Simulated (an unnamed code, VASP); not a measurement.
## One calculation of Zr3SeS2, two programs

File INCAR:

```
SYSTEM = Zr3SeS2
PREC = Accurate
ENCUT = 600
EDIFF = 1E-6
ISMEAR = 0
SIGMA = 0.1
LREAL = .False.
LASPH = .True.
NELM = 60
ALGO = Normal
ISIF = 3
LWAVE = .False.
LCHARG = .False.
GGA = PE
IBRION = 2
NSW = 100
EDIFFG = -0.01
```

The input KPOINTS:

```
regular mesh
0
Gamma
  6 6 12
  0 0 0
```

The input POSCAR:

```
Zr3SeS2
1.0
    8.2904228927      0.0000000000      0.0000000000
   -4.1452114463      7.1797168332      0.0000000000
    0.0000000000      0.0000000000      3.1224369959
Zr Se S
3 1 2
Direct
    0.5000000000      0.0000000000      0.5000000000
    0.0000000000      0.5000000000      0.5000000000
    0.5000000000      0.5000000000      0.5000000000
    0.0000000000      0.0000000000      0.5000000000
    0.3333333333      0.6666666667      0.5000000000
    0.6666666667      0.3333333333      0.5000000000
```

Input for the unnamed code:

```yaml
crystal:
  lattice:
    - [8.2904228927, 0.0, 0.0]
    - [-4.1452114463, 7.1797168332, 0.0]
    - [0.0, 0.0, 3.1224369959]
  atoms:
    - { symbol: Zr, position: [0.5, 0.0, 0.5] }
    - { symbol: Zr, position: [0.0, 0.5, 0.5] }
    - { symbol: Zr, position: [0.5, 0.5, 0.5] }
    - { symbol: Se, position: [0.0, 0.0, 0.5] }
    - { symbol: S, position: [0.3333333333, 0.6666666667, 0.5] }
    - { symbol: S, position: [0.6666666667, 0.3333333333, 0.5] }
basis:
  ecutwfc: 420
kpoints:
  mp_grid: { grid: [6, 6, 12] }
hamiltonian:
  xc: pbe
scf:
  occupations: { method: gaussian, width: 0.1 }
output:
  forces: true
  stress: true
  eigenvalues: true
  write_density: true
  write_potential: true
  elf: true
  volumetric_format: npy
relax:
  adjacent_minimum: "off"
  f_tol: 0.01
  max_steps: 80
  cell: { stress_tol: 0.05 }
```

Alike in both runs: task relaxation of cell and atoms; functional PBE; k mesh 6 × 6 × 12; occupations gaussian, width 0.1 eV; no spin polarisation.

```csv
,VASP,unnamed code
version,VASP 6.6.1,unnamed code
potentials or method,"VASP PAW PBE potentials, release 64 (Zr_sv, Se, S)","scalar-relativistic, plane waves, PAW"
plane-wave cutoff (eV),600,420
valence electrons in the cell,54,64
```

|  | VASP | unnamed code | unnamed code less VASP |
| --- | --- | --- | --- |
| gap on the k mesh at the Fermi level, each at its own relaxed structure (eV) | none | none | - |
| relaxed volume (Å³/atom) | 30.70 | 30.71 | +0.009 |
| relaxed length of the cell vector where the two differ most in proportion (Å) | 3.094 | 3.095 | +0.0013 |

A gap of «none» marks a metal or a gap that the smearing closes. VASP's potentials hold 54 valence electrons a cell and the unnamed code's 64, so a difference there can come from the potentials and not from the codes.

How long it took:

|  | unnamed code | VASP |
| --- | --- | --- |
| wall time | 96 s | not given |
| run on | 1 thread | 1 core |
| processor | Arm Neoverse V2 | Intel Xeon 6975P-C (Granite Rapids) |
| launch command | `dft run input.yaml --threads 1 --pin off --max-ram 2560MiB --backend cpu --events-out ev --progress --plain --runs-dir out` | `mpirun -np 1 vasp_std > vasp.out` |

Each time is that of a single run on a shared host, so it is rough. The unnamed code's time covers its whole relaxation, of 4 steps. The unnamed code was a development build.
